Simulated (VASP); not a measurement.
# CaO (Fm-3m) in VASP: single point with PBE

Aim: the single point of CaO with PBE.

Program: VASP 6.6.1. These are calculated values, not measurements. Logs are shortened: lines on timing, memory, paths and dates and some standing lists are left out, and cuts for length are marked.

**1. The cell of the first run**

Symmetry: Fm-3m, No. 225, cubic system. Conventional cell: a = 4.782 Å, b = 4.782 Å, c = 4.782 Å, α = 90.00°, β = 90.00°, γ = 90.00°. Ca (site symmetry m-3m) has 6 O at 2.39 Å within 3.2 Å. Within 3.2 Å of O (site symmetry m-3m) lie 6 Ca at 2.39 Å.

**2. Single point, PBE**

The input, INCAR:

```
  PREC = Accurate
  ENCUT = 600
  EDIFF = 1E-6
  ISMEAR = 0
  SIGMA = 0.01
  LREAL = False
  LASPH = True
  NELM = 120
  ALGO = Normal
  ISIF = 2
  LWAVE = False
  LCHARG = False
  GGA = PE
  NBANDS = 15
  GGA_COMPAT = False
```

The input, KPOINTS:

```
regular mesh
0
Gamma
  8 8 8
```

The input, POSCAR:

```
CaO
1.0
    0.0000000000      2.3912015995      2.3912015995
    2.3912015995      0.0000000000      2.3912015995
    2.3912015995      2.3912015995      0.0000000000
Ca O
1 1
Direct
    0.0000000000      0.0000000000      0.0000000000
    0.5000000000      0.5000000000      0.5000000000
```

Potentials or basis: VASP PAW PBE potentials, release 64 (Ca_sv, O).

On the command line:

```bash
$ cat potpaw_PBE.64/Ca_sv/POTCAR potpaw_PBE.64/O/POTCAR > POTCAR
$ mpirun -np 1 vasp_std > vasp.out
```

OUTCAR:

```text
PREC = Accurate
   ENCUT = 600
   EDIFF = 1E-6
   ISMEAR = 0
   LREAL = False
   LASPH = True
   NELM = 120
   ISIF = 2
   GGA = PE

 ion  position               nearest neighbor table
   1  0.000  0.000  0.000-   2 2.39   2 2.39   2 2.39   2 2.39   2 2.39   2 2.39
   2  0.500  0.500  0.500-   1 2.39   1 2.39   1 2.39   1 2.39   1 2.39   1 2.39

  LATTYP: Found a face centered cubic cell.
 ALAT       =     4.7824031990

  Lattice vectors:

 A1 = (   0.0000000000,   2.3912015995,   2.3912015995)
 A2 = (   2.3912015995,   0.0000000000,   2.3912015995)
 A3 = (   2.3912015995,   2.3912015995,   0.0000000000)

Analysis of symmetry for initial positions (statically):
=====================================================================
 Subroutine PRICEL returns:
 Original cell was already a primitive cell.

 Routine SETGRP: Setting up the symmetry group for a
 face centered cubic supercell.

 Subroutine GETGRP returns: Found 48 space group operations
 (whereof 48 operations were pure point group operations)
 out of a pool of 48 trial point group operations.

The static configuration has the point symmetry O_h .

Analysis of symmetry for dynamics (positions and initial velocities):
=====================================================================
 Subroutine PRICEL returns:
 Original cell was already a primitive cell.

 Routine SETGRP: Setting up the symmetry group for a
 face centered cubic supercell.

 Subroutine GETGRP returns: Found 48 space group operations
 (whereof 48 operations were pure point group operations)
 out of a pool of 48 trial point group operations.

The dynamic configuration has the point symmetry O_h .

 Subroutine INISYM returns: Found 48 space group operations
 (whereof 48 operations are pure point group operations),
 and found     1 'primitive' translations

----------------------------------------------------------------------------------------

                                     Primitive cell

  volume of cell :      27.3450

  direct lattice vectors                    reciprocal lattice vectors
     0.000000000  2.391201599  2.391201599    -0.209099894  0.209099894  0.209099894
     2.391201599  0.000000000  2.391201599     0.209099894 -0.209099894  0.209099894
     2.391201599  2.391201599  0.000000000     0.209099894  0.209099894 -0.209099894

  length of vectors
     3.381669732  3.381669732  3.381669732     0.362171640  0.362171640  0.362171640

  position of ions in fractional coordinates (direct lattice)
     0.000000000  0.000000000  0.000000000
     0.500000000  0.500000000  0.500000000

  ion indices of the primitive-cell ions
   primitive index   ion index
                 1           1
                 2           2

----------------------------------------------------------------------------------------

 KPOINTS: regular mesh

Automatic generation of k-mesh.
 Grid dimensions read from file:
 generate k-points for:    8    8    8

 Generating k-lattice:

  Cartesian coordinates                     Fractional coordinates (reciprocal lattice)
    -0.026137487  0.026137487  0.026137487     0.125000000  0.000000000  0.000000000
     0.026137487 -0.026137487  0.026137487     0.000000000  0.125000000  0.000000000
     0.026137487  0.026137487 -0.026137487     0.000000000  0.000000000  0.125000000

  Length of vectors
     0.045271455  0.045271455  0.045271455

  Shift w.r.t. Gamma in fractional coordinates (k-lattice)
     0.000000000  0.000000000  0.000000000

 Subroutine IBZKPT returns following result:
 ===========================================

 Found     29 irreducible k-points:

 Following reciprocal coordinates:
            Coordinates               Weight
  0.000000  0.000000  0.000000      1.000000
  0.125000  0.000000  0.000000      8.000000
  0.250000  0.000000  0.000000      8.000000
  0.375000  0.000000  0.000000      8.000000
  0.500000  0.000000  0.000000      4.000000
  0.125000  0.125000  0.000000      6.000000
[... 16 lines left out ...]
  0.500000  0.250000  0.125000     48.000000
 -0.375000  0.250000  0.125000     24.000000
 [... further k-points ...]
   k-points           NKPTS =     29   k-points in BZ     NKDIM =     29   number of bands    NBANDS=     15
   number of dos      NEDOS =    301   number of ions     NIONS =      2
   total plane-waves  NPLWV =  21952
   dimension x,y,z NGX =    28 NGY =   28 NGZ =   28
   dimension x,y,z NGXF=    56 NGYF=   56 NGZF=   56
   ions per type =               1   1
   NGX,Y,Z   is equivalent  to a cutoff of  13.77, 13.77, 13.77 a.u.
   NGXF,Y,Z  is equivalent  to a cutoff of  27.53, 27.53, 27.53 a.u.
 SYSTEM =  unknown system
   PREC   = accura    normal or accurate (medium, high low for compatibility)
   ISTART =      0    job   : 0-new  1-cont  2-samecut
   ICHARG =      2    charge: 1-file 2-atom 10-const
   ISPIN  =      1    spin polarized calculation?
   LNONCOLLINEAR =      F non collinear calculations
   LSORBIT =      F    spin-orbit coupling
   LASPH  =      T    aspherical Exc in radial PAW
   ENCUT  =  600.0 eV  44.10 Ry    6.64 a.u.   6.75  6.75  6.75*2*pi/ulx,y,z
   NELM   =    120;   NELMIN=  2; NELMDL= -5     # of ELM steps
   EDIFF  = 0.1E-05   stopping-criterion for ELM
   LREAL  =      F    real-space projection
   EDIFFG = 0.1E-04   stopping-criterion for IOM
   NSW    =      0    number of steps for IOM
   IBRION =     -1    ionic relax: 0-MD 1-quasi-New 2-CG
   NFREE  =      0    steps in history (QN), initial steepest desc. (CG)
   ISIF   =      2    stress and relaxation
   ISYM   =      2    0-nonsym 1-usesym 2-fastsym
   POTIM  = 0.5000    time-step for ionic-motion
   TEBEG  =    0.0;   TEEND  =   0.0 temperature during run
   PSTRESS=    0.0 pullay stress
   NELECT =      16.0000    total number of electrons
   NUPDOWN=      -1.0000    fix difference up-down
   EMIN   =  10.00;   EMAX   =-10.00  energy-range for DOS
   EFERMI =   0.00;   METHOD = LEGACY
   ISMEAR =     0;   SIGMA  =   0.01  broadening in eV -4-tet -1-fermi 0-gaus
   EFERMI_NEDOS =   21; number of points for ismear=-14 and -15
   IALGO  =     38    algorithm
   IMIX   =      4    mixing-type and parameters
     AMIX     =   0.40;   BMIX     =  1.00
     AMIX_MAG =   1.60;   BMIX_MAG =  1.00
  volume/ion in A,a.u.               =      13.67        92.27
  Fermi-wavevector in a.u.,A,eV,Ry     =   1.369269  2.587542 25.509514  1.874896
  Thomas-Fermi vector in A             =   2.495159
   LORBIT       =      0    0 simple, 1 ext, 2 COOP (PROOUT), +10 PAW based schemes
   GGA     = PE    functional components
   LHFCALC =     F    Hartree Fock is set to
   AEXX    =    0.0000 exact exchange contribution
   IVDW    =     0    specifies the selected vdW correction
   LEPSILON=     F    determine dielectric tensor
   LRPA    =     F    only Hartree local field effects (RPA)
 non-spin polarized calculation
 Gauss-broadening in eV      SIGMA  =   0.01
  energy-cutoff  :      600.00
  volume of cell :       27.35
 maximum number of plane-waves:       941
   NGX = 13   NGY = 13   NGZ = 13

 number of electron      15.9999997 magnetization

 Free energy of the ion-electron system (eV)
  ---------------------------------------------------
  ext. energy  EPLUGINS =         0.00000000
  ---------------------------------------------------
  free energy    TOTEN  =       -12.79503659 eV

  energy without entropy =      -12.79503659  energy(sigma->0) =      -12.79503659

 E-fermi :   2.5749     XC(G=0): -10.5487

 val. band max:        2.4346117906   @ k =   0.0000   0.0000   0.0000
 cond. band min:       6.0662623607   @ k =   0.5000   0.5000   0.0000
 fundamental gap:      3.6316505700
 Fermi energy:         2.5748574439

 k-point     1 :       0.0000    0.0000    0.0000
  band No.  band energies     occupation
      1     -35.1406      2.00000
      2     -15.8936      2.00000
      3     -15.8936      2.00000
      4     -15.8936      2.00000
      5     -13.1271      2.00000
      6       2.4346      2.00000
      7       2.4346      2.00000
      8       2.4346      2.00000
      9       7.2715      0.00000
     10       8.6974      0.00000
     11       8.6974      0.00000
     12       8.6974      0.00000
     13      10.2276      0.00000
     14      10.2276      0.00000
     15      17.6032      0.00000

 k-point     2 :       0.1250    0.0000    0.0000
  band No.  band energies     occupation
      1     -35.1247      2.00000
      2     -16.1219      2.00000
      3     -15.9019      2.00000
      4     -15.9019      2.00000
      5     -12.8888      2.00000
      6       1.8959      2.00000
      7       2.2183      2.00000
      8       2.2183      2.00000
      9       7.9573      0.00000
     10       8.6600      0.00000
     11       8.9667      0.00000
     12       8.9667      0.00000
     13      10.6045      0.00000
     14      10.6045      0.00000
     15      18.1969      0.00000

 k-point     3 :       0.2500    0.0000    0.0000
  band No.  band energies     occupation
      1     -35.0859      2.00000
      2     -16.5711      2.00000
      3     -15.9217      2.00000
      4     -15.9217      2.00000
      5     -12.4139      2.00000
      6       0.8829      2.00000
      7       1.7558      2.00000
      8       1.7558      2.00000
      9       8.7369      0.00000
     10       9.4225      0.00000
     11       9.6733      0.00000
     12       9.6733      0.00000
     13      11.5101      0.00000
     14      11.5101      0.00000
     15      18.5351      0.00000

 k-point     4 :       0.3750    0.0000    0.0000
  band No.  band energies     occupation
      1     -35.0467      2.00000
      2     -16.9391      2.00000
      3     -15.9413      2.00000
      4     -15.9413      2.00000
      5     -12.0166      2.00000
      6       0.0661      2.00000
      7       1.3547      2.00000
      8       1.3547      2.00000
      9       9.2049      0.00000
     10      10.4913      0.00000
     11      10.4913      0.00000
     12      10.6504      0.00000
     13      12.4943      0.00000
     14      12.4943      0.00000
     15      17.4286      0.00000
[... 307 lines left out ...]
 k-point    22 :       0.3750    0.2500    0.1250
  band No.  band energies     occupation
      1     -35.0576      2.00000
      2     -16.6109      2.00000
      3     -16.0608      2.00000
      4     -15.9595      2.00000
      5     -12.3699      2.00000
      6       0.5929      2.00000
      7       1.6382      2.00000
      8       1.9152      2.00000
      9       7.8361      0.00000
     10       9.6551      0.00000
     11      10.3787      0.00000
     12      10.7090      0.00000
     13      11.4997      0.00000
     14      12.7315      0.00000
     15      19.0125      0.00000

 k-point    23 :       0.5000    0.2500    0.1250
  band No.  band energies     occupation
      1     -35.0266      2.00000
      2     -16.7717      2.00000
      3     -16.1289      2.00000
      4     -15.9986      2.00000
      5     -12.2207      2.00000
      6       0.4122      2.00000
      7       1.3428      2.00000
      8       1.5831      2.00000
      9       8.3516      0.00000
     10      10.0168      0.00000
     11      10.9832      0.00000
     12      11.1021      0.00000
     13      12.4699      0.00000
     14      13.6829      0.00000
     15      17.4071      0.00000

 k-point    24 :      -0.3750    0.2500    0.1250
  band No.  band energies     occupation
      1     -35.0136      2.00000
      2     -16.8365      2.00000
      3     -16.1448      2.00000
      4     -16.0253      2.00000
      5     -12.1636      2.00000
      6       0.3605      2.00000
      7       1.2921      2.00000
      8       1.3573      2.00000
      9       9.2430      0.00000
     10       9.3242      0.00000
     11      11.2795      0.00000
     12      11.4883      0.00000
     13      12.7632      0.00000
     14      14.5010      0.00000
     15      16.4667      0.00000

 [... further k-points ...]

------------------------ aborting loop because EDIFF is reached ----------------------------------------

  FORCE on cell =-STRESS in cart. coord.  units (eV):
  Direction    XX          YY          ZZ          XY          YZ          ZX
  --------------------------------------------------------------------------------------
  -------------------------------------------------------------------------------------
  Total        0.6667113      0.6667113      0.6667113      0.0000000      0.0000000     -0.0000000
  in kB       39.0633827     39.0633827     39.0633827      0.0000000      0.0000000     -0.0000000
  external PRESSURE =      39.0633827 kB  Pullay stress =       0.0000000 kB

 VOLUME and BASIS-vectors are now :
 -----------------------------------------------------------------------------
  energy-cutoff  :      600.00
  volume of cell :       27.35
      direct lattice vectors                 reciprocal lattice vectors
     0.000000000  2.391201599  2.391201599    -0.209099894  0.209099894  0.209099894
     2.391201599  0.000000000  2.391201599     0.209099894 -0.209099894  0.209099894
     2.391201599  2.391201599  0.000000000     0.209099894  0.209099894 -0.209099894

 POSITION                                       TOTAL-FORCE (eV/Angst)
 -----------------------------------------------------------------------------------
      0.00000      0.00000      0.00000        -0.000000      0.000000      0.000000
      2.39120      2.39120      2.39120         0.000000     -0.000000     -0.000000
 -----------------------------------------------------------------------------------
    total drift:                                0.000000      0.000000      0.000000

  FREE ENERGIE OF THE ION-ELECTRON SYSTEM (eV)
  ---------------------------------------------------
  free  energy   TOTEN  =       -12.7950365935 eV

  energy  without entropy=      -12.7950365935  energy(sigma->0) =      -12.79503659
```

It took 13 s on 1 thread of Intel Xeon (Emerald Rapids), shared host; peak memory 0.16 GiB.

What came out:

```yaml
Free_energy: -12.7950 eV
Pressure: 3.9 GPa
Band_gap_on_the_k_mesh: 3.63 eV (least direct gap 4.00 eV)
```

Caveat: the cell stands under pressure. A k mesh can miss the band edges.
